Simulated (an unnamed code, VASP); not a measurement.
## KIr in VASP and in the unnamed code

```xyz
2
Lattice="3.6272 0.0000 0.0000 0.0000 3.6272 0.0000 0.0000 0.0000 3.6272" Properties=species:S:1:pos:R:3 pbc="T T T"
K     0.0000    0.0000    0.0000
Ir    1.8136    1.8136    1.8136
```

Alike in both runs: task single point; functional r2SCAN; k mesh 5 × 5 × 5; occupations fermi-dirac, width 0.1171 eV; no spin polarisation.

```csv
,VASP,unnamed code
version,VASP 6.6.1,unnamed code
potentials or method,"VASP PAW PBE potentials, release 64 (K_sv, Ir), cutoff 550 eV",PAW plane waves
valence electrons in the cell,18,26
```

The unnamed code gave:

| Quantity | Value |
| --- | --- |
| gap on the k mesh at the Fermi level (eV) | none |
| pressure (GPa) | -0.8 |

What did VASP give for the same quantities?

gap on the k mesh at the Fermi level (eV): none; pressure (GPa): -0.5.

VASP's potentials were made for PBE, not for r2SCAN. A gap of «none» marks a metal or a gap that the smearing closes. VASP's potentials hold 18 valence electrons a cell and the unnamed code's 26, so a difference there can come from the potentials and not from the codes.

Spin-orbit coupling is off throughout.

Run times:

- unnamed code: 27 s of wall time on 1 thread of an Arm Neoverse V2, started by `dft run input.yaml --threads 1 --pin off --max-ram 2560MiB --backend cpu --events-out ev --progress --plain --runs-dir out`.

Each run was timed once on a host shared with other jobs, which can slow it. A time includes anything else that the run computed. The unnamed code was a development build.
